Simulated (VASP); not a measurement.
Wanted: the native input for a VASP 6.6.1 run.

| Item | Value |
| --- | --- |
| Task | single point |
| Functional | PBE |
| Potentials or basis | VASP PAW PBE potentials, release 64 (Co, O) |
| Cutoff | 600 eV |
| k mesh | 8 × 8 × 8 |
| Occupations | gaussian, width 0.1 eV |
| Spin | collinear spin, ferromagnetic start |
| Starting moments | [3.0, 0.0] μB |
| Hubbard terms | Co d U = 3.32 eV |
| Dipole correction | no |
| Further INCAR settings | ALGO = Normal; EDIFF = 1e-06; NBANDS = 18 |

The structure of CoO lies in POSCAR:

```
CoO
1.0
    0.0000000000      2.1315000000      2.1315000000
    2.1315000000      0.0000000000      2.1315000000
    2.1315000000      2.1315000000      0.0000000000
Co O
1 1
Direct
    0.0000000000      0.0000000000      0.0000000000
    0.5000000000      0.5000000000      0.5000000000
```

These files were run (other wordings do the same):

INCAR

```
PREC = Accurate
ENCUT = 600
EDIFF = 1E-6
ISMEAR = 0
SIGMA = 0.1
LREAL = False
LASPH = True
NELM = 200
ALGO = Normal
ISIF = 2
LWAVE = False
LCHARG = False
ISPIN = 2
MAGMOM = 3 0
LORBIT = 11
LMAXMIX = 4
LDAU = True
LDAUTYPE = 2
LDAUL = 2 -1
LDAUU = 3.32 0
LDAUJ = 0 0
LDAUPRINT = 1
GGA = PE
NBANDS = 18
GGA_COMPAT = False
```

KPOINTS

```
Automatic mesh
0
Gamma
  8 8 8
```

Potentials or basis: VASP PAW PBE potentials, release 64 (Co, O).

Launch:

```sh
$ cat potpaw_PBE.64/Co/POTCAR potpaw_PBE.64/O/POTCAR > POTCAR
$ mpirun -np 1 vasp_std > vasp.out
```

Results of the run:

```json
{"Pressure": "-2.4 GPa", "Band gap on the k mesh": "zero (filled and empty bands overlap)", "Net moment": "3.00 μB per cell", "Site moments": "Co +2.73; O +0.26 μB", "Valence electrons inside the program's atomic spheres": "Co 7.79; O 5.00"}
```

Caveat: a cell with one magnetic atom can't hold antiferromagnetic order, which such compounds often take.

Wall time 15 s on 1 thread of Intel Xeon 8481C, on a shared host, peak memory 0.16 GiB.
